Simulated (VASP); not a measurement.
**Cs3HS: single point with PBE**

The system is Cs3HS.

```
S H Cs
1.0
     5.59240    0.00000    0.00000
     0.00000    5.59240    0.00000
     0.00000    0.00000    5.59240
S H Cs
1 1 3
Direct
  0.00000 0.00000 0.00000
  0.50000 0.50000 0.50000
  0.50000 0.50000 0.00000
  0.50000 0.00000 0.50000
  0.00000 0.50000 0.50000
```

```yaml
Program: VASP 6.6.1
Task: single point
Functional: PBE
Potentials_or_basis: VASP PAW PBE potentials, release 64 (S, H, Cs_sv)
Cutoff: 500 eV
k_mesh: 6 × 6 × 6
Occupations: gaussian, width 0.02 eV
Spin: no spin polarisation
```

```json
{
  "Pressure": "0.9 GPa",
  "Band gap on the k mesh": "2.16 eV (least direct gap 2.28 eV)"
}
```

Levels at points of the mesh, in eV from the valence-band top:
```
           k point  band 13  band 14  band 15  band 16  band 17  band 18  band 19  band 20  band 21  band 22
(0.00, 0.00, 0.00)    -8.13    -2.64    -0.12    -0.12    -0.12     2.16     2.49     2.49     2.84     2.84
(0.50, 0.00, 0.00)    -8.26    -1.65    -0.90    -0.37    -0.37     3.29     3.78     3.87     3.97     4.90
(0.50, 0.50, 0.00)    -8.12    -0.79    -0.60    -0.52    -0.52     3.40     3.40     4.31     4.84     5.09
(0.50, 0.50, 0.50)    -8.12    -0.20    -0.20    -0.20     0.00     2.35     2.35     2.35     3.25     4.94
```

Run time: 100 s on 1 thread of Intel Xeon 8481C (shared host), peak memory 0.28 GiB.

Caveat: spin-orbit coupling is left out, which moves the levels of the heavy elements. A k mesh can miss the band edges.
